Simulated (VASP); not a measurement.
# CsH (P1) in VASP: single point with PBE

Aim: the single point of CsH with PBE.

Program: VASP 6.6.1. These are calculated values, not measurements. Logs are shortened: lines on timing, memory, paths and dates and some standing lists are left out, and cuts for length are marked.

### Step 1. The cell of the first run

The typed cell holds 4 atoms: a = 5.339 Å, b = 5.339 Å, c = 6.352 Å, α = 90.00°, β = 90.00°, γ = 120.00°.

### Step 2. Single point, PBE

File INCAR:

```
ALGO = Normal
EDIFF = 1E-6
ENCUT = 520
GGA = PE
ISIF = 2
ISMEAR = -1
LASPH = T
LCHARG = F
LREAL = F
LWAVE = F
NBANDS = 18
NELM = 60
PREC = Accurate
SIGMA = 0.146
```

File KPOINTS:

```
k-points
0
Gamma
  6 6 2
```

File POSCAR:

```
CsH
1.0
    5.3394202767     -0.0000000001      0.0000000000
   -2.6697101383      4.6240736011      0.0000000000
    0.0000000000      0.0000000000      6.3516047824
Cs H
2 2
Direct
    0.3618086256      0.6814718519     -0.0627099786
    0.6384098565      0.3186134407      0.4380447297
    0.2132870250      0.5084683340      0.4252879536
    0.7578966748      0.4802940419      0.9057285831
```

Potentials or basis: VASP PAW PBE potentials, release 64 (Cs_sv, H).

The run is started by

```bash
$ cat potpaw_PBE.64/Cs_sv/POTCAR potpaw_PBE.64/H/POTCAR > POTCAR
$ mpirun -np 1 vasp_std > vasp.out
```

OUTCAR:

```text
EDIFF = 1E-6
   ENCUT = 520
   GGA = PE
   ISIF = 2
   ISMEAR = -1
   LASPH = T
   LREAL = F
   NELM = 60
   PREC = Accurate

 ion  position               nearest neighbor table
   1  0.362  0.681  0.937-
   2  0.638  0.319  0.438-
   3  0.213  0.508  0.425-
   4  0.758  0.480  0.906-

  LATTYP: Found a hexagonal cell.
 ALAT       =     5.3394202767
 C/A-ratio  =     1.1895682402

  Lattice vectors:

 A1 = (   5.3394202767,  -0.0000000001,   0.0000000000)
 A2 = (  -2.6697101383,   4.6240736011,   0.0000000000)
 A3 = (   0.0000000000,   0.0000000000,   6.3516047824)

Analysis of symmetry for initial positions (statically):
=====================================================================
 Subroutine PRICEL returns:
 Original cell was already a primitive cell.

 Routine SETGRP: Setting up the symmetry group for a
 hexagonal supercell.

 Subroutine GETGRP returns: Found  1 space group operations
 (whereof  1 operations were pure point group operations)
 out of a pool of 24 trial point group operations.

The static configuration has the point symmetry C_1 .

Analysis of symmetry for dynamics (positions and initial velocities):
=====================================================================
 Subroutine PRICEL returns:
 Original cell was already a primitive cell.

 Routine SETGRP: Setting up the symmetry group for a
 hexagonal supercell.

 Subroutine GETGRP returns: Found  1 space group operations
 (whereof  1 operations were pure point group operations)
 out of a pool of 24 trial point group operations.

The dynamic configuration has the point symmetry C_1 .

 Subroutine INISYM returns: Found  1 space group operations
 (whereof  1 operations are pure point group operations),
 and found     1 'primitive' translations

----------------------------------------------------------------------------------------

                                     Primitive cell

  volume of cell :     156.8203

  direct lattice vectors                    reciprocal lattice vectors
     5.339420277 -0.000000000  0.000000000     0.187286250  0.108129767  0.000000000
    -2.669710138  4.624073601  0.000000000     0.000000000  0.216259534  0.000000000
     0.000000000  0.000000000  6.351604782     0.000000000  0.000000000  0.157440526

  length of vectors
     5.339420277  5.339420277  6.351604782     0.216259534  0.216259534  0.157440526

  position of ions in fractional coordinates (direct lattice)
     0.361808626  0.681471852  0.937290021
     0.638409856  0.318613441  0.438044730
     0.213287025  0.508468334  0.425287954
     0.757896675  0.480294042  0.905728583

  ion indices of the primitive-cell ions
   primitive index   ion index
                 1           1
                 2           2
                 3           3
                 4           4

----------------------------------------------------------------------------------------

 KPOINTS: k-points

Automatic generation of k-mesh.
 Grid dimensions read from file:
 generate k-points for:    6    6    2

 Generating k-lattice:

  Cartesian coordinates                     Fractional coordinates (reciprocal lattice)
     0.031214375  0.018021628  0.000000000     0.166666667  0.000000000  0.000000000
     0.000000000  0.036043256  0.000000000     0.000000000  0.166666667  0.000000000
     0.000000000  0.000000000  0.078720263     0.000000000  0.000000000  0.500000000

  Length of vectors
     0.036043256  0.036043256  0.078720263

  Shift w.r.t. Gamma in fractional coordinates (k-lattice)
     0.000000000  0.000000000  0.000000000

 Subroutine IBZKPT returns following result:
 ===========================================

 Found     40 irreducible k-points:

 Following reciprocal coordinates:
            Coordinates               Weight
  0.000000  0.000000  0.000000      1.000000
  0.166667  0.000000  0.000000      2.000000
 -0.000000  0.166667  0.000000      2.000000
 -0.166667  0.166667  0.000000      2.000000
  0.333333 -0.000000  0.000000      2.000000
  0.000000  0.333333  0.000000      2.000000
[... 16 lines left out ...]
 -0.000000  0.166667  0.500000      2.000000
 -0.166667  0.166667  0.500000      2.000000
 [... further k-points ...]
   k-points           NKPTS =     40   k-points in BZ     NKDIM =     40   number of bands    NBANDS=     18
   number of dos      NEDOS =    301   number of ions     NIONS =      4
   total plane-waves  NPLWV =  76800
   dimension x,y,z NGX =    40 NGY =   40 NGZ =   48
   dimension x,y,z NGXF=    80 NGYF=   80 NGZF=   96
   ions per type =               2   2
   NGX,Y,Z   is equivalent  to a cutoff of  12.45, 12.45, 12.56 a.u.
   NGXF,Y,Z  is equivalent  to a cutoff of  24.91, 24.91, 25.13 a.u.
 SYSTEM =  unknown system
   PREC   = accura    normal or accurate (medium, high low for compatibility)
   ISTART =      0    job   : 0-new  1-cont  2-samecut
   ICHARG =      2    charge: 1-file 2-atom 10-const
   ISPIN  =      1    spin polarized calculation?
   LNONCOLLINEAR =      F non collinear calculations
   LSORBIT =      F    spin-orbit coupling
   LASPH  =      T    aspherical Exc in radial PAW
   ENCUT  =  520.0 eV  38.22 Ry    6.18 a.u.   9.93  9.93 11.81*2*pi/ulx,y,z
   NELM   =     60;   NELMIN=  2; NELMDL= -5     # of ELM steps
   EDIFF  = 0.1E-05   stopping-criterion for ELM
   LREAL  =      F    real-space projection
   EDIFFG = 0.1E-04   stopping-criterion for IOM
   NSW    =      0    number of steps for IOM
   IBRION =     -1    ionic relax: 0-MD 1-quasi-New 2-CG
   NFREE  =      0    steps in history (QN), initial steepest desc. (CG)
   ISIF   =      2    stress and relaxation
   ISYM   =      2    0-nonsym 1-usesym 2-fastsym
   POTIM  = 0.5000    time-step for ionic-motion
   TEBEG  =    0.0;   TEEND  =   0.0 temperature during run
   PSTRESS=    0.0 pullay stress
   NELECT =      20.0000    total number of electrons
   NUPDOWN=      -1.0000    fix difference up-down
   EMIN   =  10.00;   EMAX   =-10.00  energy-range for DOS
   EFERMI =   0.00;   METHOD = LEGACY
   ISMEAR =    -1;   SIGMA  =   0.15  broadening in eV -4-tet -1-fermi 0-gaus
   EFERMI_NEDOS =   21; number of points for ismear=-14 and -15
   IALGO  =     38    algorithm
   IMIX   =      4    mixing-type and parameters
     AMIX     =   0.40;   BMIX     =  1.00
     AMIX_MAG =   1.60;   BMIX_MAG =  1.00
  volume/ion in A,a.u.               =      39.21       264.57
  Fermi-wavevector in a.u.,A,eV,Ry     =   0.824045  1.557219  9.239030  0.679050
  Thomas-Fermi vector in A             =   1.935661
   LORBIT       =      0    0 simple, 1 ext, 2 COOP (PROOUT), +10 PAW based schemes
   GGA     = PE    functional components
   LHFCALC =     F    Hartree Fock is set to
   AEXX    =    0.0000 exact exchange contribution
   IVDW    =     0    specifies the selected vdW correction
   LEPSILON=     F    determine dielectric tensor
   LRPA    =     F    only Hartree local field effects (RPA)
 non-spin polarized calculation
  energy-cutoff  :      520.00
  volume of cell :      156.82
 maximum number of plane-waves:      4238
   NGX = 19   NGY = 19   NGZ = 23

 number of electron      19.9999997 magnetization

 Free energy of the ion-electron system (eV)
  ---------------------------------------------------
  ext. energy  EPLUGINS =         0.00000000
  ---------------------------------------------------
  free energy    TOTEN  =        -8.70716875 eV

  energy without entropy =       -8.70693469  energy(sigma->0) =       -8.70705172

 E-fermi :   0.8598     XC(G=0):  -6.3566

 val. band max:       -0.4243281947   @ k =   0.5000  -0.0000   0.5000
 cond. band min:       2.2112326332   @ k =   0.5000  -0.0000   0.5000
 fundamental gap:      2.6355608279
 Fermi energy:         0.8598128828

 k-point     1 :       0.0000    0.0000    0.0000
  band No.  band energies     occupation
      1     -21.9179      2.00000
      2     -21.8064      2.00000
      3      -9.0627      2.00000
      4      -8.8897      2.00000
      5      -8.6368      2.00000
      6      -8.6121      2.00000
[... 10 lines left out ...]
     17       5.0656      0.00000
     18       5.1160      0.00000

 k-point     2 :       0.1667    0.0000    0.0000
  band No.  band energies     occupation
      1     -21.9127      2.00000
      2     -21.8082      2.00000
      3      -9.0331      2.00000
      4      -8.9061      2.00000
      5      -8.7142      2.00000
      6      -8.6030      2.00000
[... 10 lines left out ...]
     17       5.1751      0.00000
     18       5.8497      0.00000

 k-point     3 :      -0.0000    0.1667    0.0000
  band No.  band energies     occupation
      1     -21.9110      2.00000
      2     -21.8104      2.00000
      3      -9.0205      2.00000
      4      -8.9130      2.00000
      5      -8.6767      2.00000
      6      -8.6521      2.00000
[... 10 lines left out ...]
     17       4.8656      0.00000
     18       5.6831      0.00000

 k-point     4 :      -0.1667    0.1667    0.0000
  band No.  band energies     occupation
      1     -21.9109      2.00000
      2     -21.8101      2.00000
      3      -9.0212      2.00000
      4      -8.9062      2.00000
      5      -8.7096      2.00000
      6      -8.5959      2.00000
[... 375 lines left out ...]
      4      -8.8610      2.00000
      5      -8.7489      2.00000
      6      -8.7247      2.00000
[... 10 lines left out ...]
     17       5.8495      0.00000
     18       5.8756      0.00000

 k-point    23 :      -0.0000    0.1667    0.5000
  band No.  band energies     occupation
      1     -21.8873      2.00000
      2     -21.8341      2.00000
      3      -8.9398      2.00000
      4      -8.9348      2.00000
      5      -8.6357      2.00000
      6      -8.6269      2.00000
[... 10 lines left out ...]
     17       5.7686      0.00000
     18       5.8294      0.00000

 k-point    24 :      -0.1667    0.1667    0.5000
  band No.  band energies     occupation
      1     -21.8870      2.00000
      2     -21.8339      2.00000
      3      -8.9177      2.00000
      4      -8.9084      2.00000
      5      -8.7124      2.00000
      6      -8.6856      2.00000
[... 10 lines left out ...]
     17       5.7521      0.00000
     18       5.8104      0.00000

 [... further k-points ...]

------------------------ aborting loop because EDIFF is reached ----------------------------------------

  FORCE on cell =-STRESS in cart. coord.  units (eV):
  Direction    XX          YY          ZZ          XY          YZ          ZX
  --------------------------------------------------------------------------------------
  -------------------------------------------------------------------------------------
  Total        1.9554876     -0.2576608      0.0149533     -0.1007286      0.0298140     -0.0426385
  in kB       19.9785211     -2.6324287      0.1527726     -1.0291088      0.3045986     -0.4356228
  external PRESSURE =       5.8329550 kB  Pullay stress =       0.0000000 kB

 VOLUME and BASIS-vectors are now :
 -----------------------------------------------------------------------------
  energy-cutoff  :      520.00
  volume of cell :      156.82
      direct lattice vectors                 reciprocal lattice vectors
     5.339420277 -0.000000000  0.000000000     0.187286250  0.108129767  0.000000000
    -2.669710138  4.624073601  0.000000000     0.000000000  0.216259534  0.000000000
     0.000000000  0.000000000  6.351604782     0.000000000  0.000000000  0.157440526

 POSITION                                       TOTAL-FORCE (eV/Angst)
 -----------------------------------------------------------------------------------
      0.11252      3.15118      5.95330        -0.116313      0.175796     -0.009198
      2.55813      1.47329      2.78229        -0.131950     -0.224817     -0.030280
     -0.21863      2.35120      2.70126         0.256988      0.342974     -0.021621
      2.76448      2.22091      5.75283        -0.008724     -0.293953      0.061099
 -----------------------------------------------------------------------------------
    total drift:                               -0.000083      0.000008     -0.000029

  FREE ENERGIE OF THE ION-ELECTRON SYSTEM (eV)
  ---------------------------------------------------
  free  energy   TOTEN  =        -8.7071687456 eV

  energy  without entropy=       -8.7069346947  energy(sigma->0) =       -8.70705172
```

It took 2.6 min on 1 thread of Intel Xeon 8259CL, shared host; peak memory 0.3 GiB.

Results:

```
Free energy            : -8.7072 eV
Pressure               : 0.6 GPa
Largest force          : 0.429 eV/Å
Band gap on the k mesh : 2.64 eV
```

Forces in eV/Å, atoms in the order of the input:
```
Cs  -0.116  0.176 -0.009
Cs  -0.132 -0.225 -0.030
H    0.257  0.343 -0.022
H   -0.009 -0.294  0.061
```

Caveat: the k points lie up to 0.49 Å⁻¹ apart; the atoms stand as in a frame of molecular dynamics; spin-orbit coupling is left out, which moves the levels of the heavy elements.
